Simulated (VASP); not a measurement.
**Ba: single point with PBE**

The system is Ba.

```
Ba
1.0
     3.59177   -2.51690    0.00000
     3.59177    2.51690    0.00000
     0.00000    0.00000    7.19005
Ba
2
Direct
  0.25196 0.75438 0.74864
  0.75633 0.25215 0.25098
```

This cell differs from its parent crystal: atoms moved at random.

```yaml
Program: VASP 6.6.1
Task: single point
Functional: PBE
Potentials_or_basis: VASP PAW PBE potentials, release 64 (Ba_sv)
Cutoff: 520 eV
k_mesh: 7 × 7 × 4
Occupations: fermi-dirac, width 0.05 eV
Spin: no spin polarisation
Dipole_correction: no
Further_INCAR_settings: ALGO = Fast; EDIFF = 1e-06; NBANDS = 17
```

```json
{"Pressure": "-0.1 GPa", "Largest force": "0.025 eV/Å", "Band gap on the k mesh": "zero (bands 10 and 11 overlap by 0.85 eV)"}
```

Forces in eV/Å, atoms in the order of the input:
```
Ba   0.001 -0.011  0.022
Ba  -0.001  0.011 -0.022
```

Stress tensor (GPa, compression positive):
```
-0.13  0.00  0.00
 0.00 -0.12  0.00
 0.00  0.00 -0.20
```

Levels at points of the mesh, in eV from the Fermi level:
```csv
k point,band 7,band 8,band 9,band 10,band 11,band 12,band 13,band 14
"(0.00, 0.00, 0.00)",-13.89,-13.88,-2.72,-0.86,0.75,1.15,1.78,1.83
"(0.00, 0.00, 0.50)",-13.89,-13.89,-1.74,-1.74,1.12,1.17,1.19,1.22
```

It took 100 s on 1 thread of AMD EPYC 9R45 96-Core Processor (Zen 5) (shared host), peak memory 0.33 GiB.

Caveat: the cell differs from its parent crystal (atoms moved at random); spin-orbit coupling is left out, which moves the levels of the heavy elements.
